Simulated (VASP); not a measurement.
# Rh (I4/mmm) in VASP: notebook, part 2 of 2

VASP 6.6.1.

## (3) Single point, PBEsol (strain +0.025 along x and y, +0.050 along z)

INCAR

```
SYSTEM = Rh
ALGO     = Fast           ! electronic algorithm
EDIFF    = 1E-7           ! SCF threshold, eV
ENCUT    = 520            ! plane-wave cutoff, eV
GGA      = PS             ! functional
ISIF     = 2              ! what is computed and relaxed
ISMEAR   = 0              ! smearing method
LASPH    = .TRUE.         ! aspherical terms in the spheres
LCHARG   = .FALSE.        ! write CHGCAR
LREAL    = .FALSE.        ! projectors in reciprocal space
LWAVE    = .FALSE.        ! write WAVECAR
NBANDS   = 14             ! bands
NELM     = 100            ! most SCF steps
PREC     = Accurate       ! precision mode
SIGMA    = 0.15           ! smearing width, eV
```

KPOINTS

```
k-points
0
G
  22 22 22
  0 0 0
```

POSCAR

```
Rh
1.0
    0.0000000000      1.9490887500      1.9966275000
    1.9490887500      0.0000000000      1.9966275000
    1.9490887500      1.9490887500      0.0000000000
Rh
1
Direct
    0.0000000000      0.0000000000      0.0000000000
```

Potentials or basis: VASP PAW PBE potentials, release 64 (Rh_pv).

Run with:

```console
cat potpaw_PBE.64/Rh_pv/POTCAR > POTCAR
mpirun -np 1 vasp_std > vasp.out
```

OUTCAR:

```text
SYSTEM = Rh
   EDIFF = 1E-7
   ENCUT = 520
   GGA = PS
   ISIF = 2
   ISMEAR = 0
   LASPH = .TRUE.
   LREAL = .FALSE.
   NELM = 100
   PREC = Accurate

 ion  position               nearest neighbor table
   1  0.000  0.000  0.000-

  LATTYP: Found a body centered tetragonal cell.
 ALAT       =     2.7564277445
 C/A-ratio  =     1.4487065761

  Lattice vectors:

 A1 = (  -1.9490887500,   0.0000000000,   1.9966275000)
 A2 = (   1.9490887500,   0.0000000000,   1.9966275000)
 A3 = (   0.0000000000,   1.9490887500,  -1.9966275000)

Analysis of symmetry for initial positions (statically):
=====================================================================
 Subroutine PRICEL returns:
 Original cell was already a primitive cell.

 Routine SETGRP: Setting up the symmetry group for a
 body centered tetragonal supercell.

 Subroutine GETGRP returns: Found 16 space group operations
 (whereof 16 operations were pure point group operations)
 out of a pool of 16 trial point group operations.

The static configuration has the point symmetry D_4h.

Analysis of symmetry for dynamics (positions and initial velocities):
=====================================================================
 Subroutine PRICEL returns:
 Original cell was already a primitive cell.

 Routine SETGRP: Setting up the symmetry group for a
 body centered tetragonal supercell.

 Subroutine GETGRP returns: Found 16 space group operations
 (whereof 16 operations were pure point group operations)
 out of a pool of 16 trial point group operations.

The dynamic configuration has the point symmetry D_4h.

 Subroutine INISYM returns: Found 16 space group operations
 (whereof 16 operations are pure point group operations),
 and found     1 'primitive' translations

----------------------------------------------------------------------------------------

                                     Primitive cell

  volume of cell :      15.1702

  direct lattice vectors                    reciprocal lattice vectors
     0.000000000  1.949088750  1.996627500    -0.256530135  0.256530135  0.250422275
     1.949088750  0.000000000  1.996627500     0.256530135 -0.256530135  0.250422275
     1.949088750  1.949088750  0.000000000     0.256530135  0.256530135 -0.250422275

  length of vectors
     2.790245209  2.790245209  2.756427745     0.440825063  0.440825063  0.440825063

  position of ions in fractional coordinates (direct lattice)
     0.000000000  0.000000000  0.000000000

  ion indices of the primitive-cell ions
   primitive index   ion index
                 1           1

----------------------------------------------------------------------------------------

 KPOINTS: k-points

Automatic generation of k-mesh.
 Grid dimensions read from file:
 generate k-points for:   22   22   22

 Generating k-lattice:

  Cartesian coordinates                     Fractional coordinates (reciprocal lattice)
    -0.011660461  0.011660461  0.011382831     0.045454545 -0.000000000  0.000000000
     0.011660461 -0.011660461  0.011382831    -0.000000000  0.045454545  0.000000000
     0.011660461  0.011660461 -0.011382831     0.000000000  0.000000000  0.045454545

  Length of vectors
     0.020037503  0.020037503  0.020037503

  Shift w.r.t. Gamma in fractional coordinates (k-lattice)
     0.000000000  0.000000000  0.000000000

 Subroutine IBZKPT returns following result:
 ===========================================

 Found    834 irreducible k-points:

 Following reciprocal coordinates:
            Coordinates               Weight
  0.000000  0.000000  0.000000      1.000000
  0.045455  0.000000  0.000000      8.000000
  0.090909  0.000000  0.000000      8.000000
  0.136364  0.000000  0.000000      8.000000
  0.181818  0.000000  0.000000      8.000000
  0.227273  0.000000  0.000000      8.000000
[... 16 lines left out ...]
  0.500000  0.045455  0.000000      8.000000
 -0.454545  0.045455  0.000000      8.000000
 [... further k-points ...]
   k-points           NKPTS =    834   k-points in BZ     NKDIM =    834   number of bands    NBANDS=     14
   number of dos      NEDOS =    301   number of ions     NIONS =      1
   total plane-waves  NPLWV =  13824
   dimension x,y,z NGX =    24 NGY =   24 NGZ =   24
   dimension x,y,z NGXF=    48 NGYF=   48 NGZF=   48
   ions per type =               1
   NGX,Y,Z   is equivalent  to a cutoff of  14.30, 14.30, 14.47 a.u.
   NGXF,Y,Z  is equivalent  to a cutoff of  28.60, 28.60, 28.95 a.u.
 SYSTEM =  Rh
   PREC   = accura    normal or accurate (medium, high low for compatibility)
   ISTART =      0    job   : 0-new  1-cont  2-samecut
   ICHARG =      2    charge: 1-file 2-atom 10-const
   ISPIN  =      1    spin polarized calculation?
   LNONCOLLINEAR =      F non collinear calculations
   LSORBIT =      F    spin-orbit coupling
   LASPH  =      T    aspherical Exc in radial PAW
   ENCUT  =  520.0 eV  38.22 Ry    6.18 a.u.   5.19  5.19  5.13*2*pi/ulx,y,z
   NELM   =    100;   NELMIN=  2; NELMDL= -5     # of ELM steps
   EDIFF  = 0.1E-06   stopping-criterion for ELM
   LREAL  =      F    real-space projection
   EDIFFG = 0.1E-05   stopping-criterion for IOM
   NSW    =      0    number of steps for IOM
   IBRION =     -1    ionic relax: 0-MD 1-quasi-New 2-CG
   NFREE  =      0    steps in history (QN), initial steepest desc. (CG)
   ISIF   =      2    stress and relaxation
   ISYM   =      2    0-nonsym 1-usesym 2-fastsym
   POTIM  = 0.5000    time-step for ionic-motion
   TEBEG  =    0.0;   TEEND  =   0.0 temperature during run
   PSTRESS=    0.0 pullay stress
   NELECT =      15.0000    total number of electrons
   NUPDOWN=      -1.0000    fix difference up-down
   EMIN   =  10.00;   EMAX   =-10.00  energy-range for DOS
   EFERMI =   0.00;   METHOD = LEGACY
   ISMEAR =     0;   SIGMA  =   0.15  broadening in eV -4-tet -1-fermi 0-gaus
   EFERMI_NEDOS =   21; number of points for ismear=-14 and -15
   IALGO  =     68    algorithm
   IMIX   =      4    mixing-type and parameters
     AMIX     =   0.40;   BMIX     =  1.00
     AMIX_MAG =   1.60;   BMIX_MAG =  1.00
  volume/ion in A,a.u.               =      15.17       102.37
  Fermi-wavevector in a.u.,A,eV,Ry     =   1.630954  3.082057 36.191665  2.660012
  Thomas-Fermi vector in A             =   2.723170
   LORBIT       =      0    0 simple, 1 ext, 2 COOP (PROOUT), +10 PAW based schemes
   GGA     = PS    functional components
   LHFCALC =     F    Hartree Fock is set to
   AEXX    =    0.0000 exact exchange contribution
   IVDW    =     0    specifies the selected vdW correction
   LEPSILON=     F    determine dielectric tensor
   LRPA    =     F    only Hartree local field effects (RPA)
 non-spin polarized calculation
 RMM-DIIS sequential band-by-band and
 Gauss-broadening in eV      SIGMA  =   0.15
  energy-cutoff  :      520.00
  volume of cell :       15.17
 maximum number of plane-waves:       424
 NGX is ok and might be reduce to    24

 number of electron      15.0000002 magnetization

 Free energy of the ion-electron system (eV)
  ---------------------------------------------------
  ext. energy  EPLUGINS =         0.00000000
  ---------------------------------------------------
  free energy    TOTEN  =        -7.99383639 eV

  energy without entropy =       -7.97614417  energy(sigma->0) =       -7.98499028

 E-fermi :  10.0288     XC(G=0): -13.5934

 val. band max:       10.0270343723   @ k =  -0.4545   0.1818   0.3636
 cond. band min:      10.0299976376   @ k =   0.4545   0.0909   0.3182
 fundamental gap:      0.0029632652
 Fermi energy:        10.0288245334

 k-point     1 :       0.0000    0.0000    0.0000
  band No.  band energies     occupation
      1     -36.1411      2.00000
      2     -36.1299      2.00000
      3     -36.1299      2.00000
      4       2.6977      2.00000
      5       7.2254      2.00000
      6       7.4582      2.00000
      7       7.4582      2.00000
      8       9.0443      2.00000
      9       9.3205      2.00000
     10      26.0039      0.00000
     11      30.4812      0.00000
     12      30.6869      0.00000
     13      31.1055      0.00000
     14      31.1055      0.00000
[... 375 lines left out ...]
 k-point    24 :      -0.4545    0.0455    0.0000
  band No.  band energies     occupation
      1     -36.6473      2.00000
      2     -36.2279      2.00000
      3     -36.1941      2.00000
      4       4.7112      2.00000
      5       7.1826      2.00000
      6       7.4931      2.00000
      7       9.8689      1.86847
      8      10.3882      0.00070
      9      11.4449      0.00000
     10      17.8436      0.00000
     11      25.5352      0.00000
     12      29.7807      0.00000
     13      30.6567      0.00000
     14      30.6903      0.00000

 [... further k-points ...]
[... 5 lines left out ...]
  --------------------------------------------------------------------------------------
  -------------------------------------------------------------------------------------
  Total       -2.2566419     -2.2566419     -2.6813916      0.0000000      0.0000000     -0.0000000
  in kB     -238.3323251   -238.3323251   -283.1917226      0.0000000      0.0000000     -0.0000000
  external PRESSURE =    -253.2854576 kB  Pullay stress =       0.0000000 kB

 VOLUME and BASIS-vectors are now :
 -----------------------------------------------------------------------------
  energy-cutoff  :      520.00
  volume of cell :       15.17
      direct lattice vectors                 reciprocal lattice vectors
     0.000000000  1.949088750  1.996627500    -0.256530135  0.256530135  0.250422275
     1.949088750  0.000000000  1.996627500     0.256530135 -0.256530135  0.250422275
     1.949088750  1.949088750  0.000000000     0.256530135  0.256530135 -0.250422275

 POSITION                                       TOTAL-FORCE (eV/Angst)
 -----------------------------------------------------------------------------------
      0.00000      0.00000      0.00000         0.000000      0.000000      0.000000
 -----------------------------------------------------------------------------------
    total drift:                                0.000000      0.000000      0.000000

  FREE ENERGIE OF THE ION-ELECTRON SYSTEM (eV)
  ---------------------------------------------------
  free  energy   TOTEN  =        -7.9938363888 eV

  energy  without entropy=       -7.9761441750  energy(sigma->0) =       -7.98499028
```

It took 2.7 min on 1 thread of Intel Xeon Platinum 8375C at 2.90GHz (Ice Lake), shared host; peak memory 0.27 GiB.

What came out:

```
Free energy            : -7.9938 eV
Pressure               : -25.3 GPa
Band gap on the k mesh : zero (an odd number of electrons rules out a gap without spin polarisation)
```

Stress tensor (GPa, compression positive):
```
-23.83   0.00   0.00
  0.00 -23.83   0.00
  0.00   0.00 -28.32
```

Caveat: the cell differs from its parent crystal (strain +0.025 along x and y, +0.050 along z); the cell stands under tension; the PAW data sets were made with another functional, which shifts forces and pressure a little.

## (4) Single point, PBEsol (strain +0.050 along x and y, +0.025 along z)

INCAR

```
SYSTEM = Rh
PREC = Accurate
ENCUT = 520
EDIFF = 1E-6
ISMEAR = 0
SIGMA = 0.15
LREAL = .False.
LASPH = .True.
NELM = 100
ALGO = Fast
ISIF = 2
LWAVE = .False.
LCHARG = .False.
GGA = PS
NBANDS = 14
```

KPOINTS

```
Automatic mesh
0
Gamma
  22 22 22
  0 0 0
```

POSCAR

```
Rh
1.0
    0.0000000000      1.9966275000      1.9490887500
    1.9966275000      0.0000000000      1.9490887500
    1.9966275000      1.9966275000      0.0000000000
Rh
1
Direct
    0.0000000000      0.0000000000      0.0000000000
```

Run with:

```console
cat potpaw_PBE.64/Rh_pv/POTCAR > POTCAR
mpirun -np 1 vasp_std > vasp.out
```

It took 2.8 min on 1 thread of Intel Xeon Platinum 8375C at 2.90GHz (Ice Lake), shared host; peak memory 0.27 GiB.

Results (log left out):

```yaml
Free_energy: -7.9316 eV
Pressure: -28.8 GPa
Band_gap_on_the_k_mesh: zero (an odd number of electrons rules out a gap without spin polarisation)
```

Stress tensor (GPa, compression positive):
```
-30.16   0.00   0.00
  0.00 -30.16   0.00
  0.00   0.00 -26.11
```

Levels at points of the mesh, in eV from the Fermi level:
```csv
k point,band 5,band 6,band 7,band 8,band 9,band 10
"(0.00, 0.00, 0.00)",-2.62,-2.62,-2.41,-0.94,-0.69,15.97
"(0.50, 0.00, 0.00)",-2.71,-2.48,0.41,0.52,0.82,7.43
"(0.50, 0.50, 0.00)",-4.96,0.44,0.81,0.81,3.39,11.19
"(0.50, 0.00, 0.50)",-4.94,0.45,0.70,0.88,2.92,10.55
```

Caveat: the cell differs from its parent crystal (strain +0.050 along x and y, +0.025 along z); the cell stands under tension; the PAW data sets were made with another functional, which shifts forces and pressure a little.

## (5) Overview

| cell | further INCAR settings | gap on the mesh (eV) | pressure (GPa) |
| --- | --- | --- | --- |
| a = 2.723, b = 2.723, c = 2.756 Å, angles 59.6, 59.6, 60.8°, 1 atom | ALGO = Fast; EDIFF = 1e-06; NBANDS = 14 | none | -16.7 |
| a = 2.790, b = 2.790, c = 2.756 Å, angles 60.4, 60.4, 59.2°, 1 atom | ALGO = Fast; EDIFF = 1e-07; NBANDS = 14 | none | -25.3 |
| a = 2.790, b = 2.790, c = 2.824 Å, angles 59.6, 59.6, 60.8°, 1 atom | ALGO = Fast; EDIFF = 1e-06; NBANDS = 14 | none | -28.8 |

Alike in all rows: task single point; level PBEsol; potentials or basis VASP PAW PBE potentials, release 64 (Rh_pv); no spin polarisation; k mesh 22 × 22 × 22; cutoff (eV) 520; smearing gaussian 0.15 eV.

Caveats: the PAW data sets were made with another functional, which shifts forces and pressure a little; the cell stands under tension (at least some runs); the stress differs along the axes, from -18 to -13 GPa (at least some runs).

Absolute energies hang on the potentials; compare differences alone.
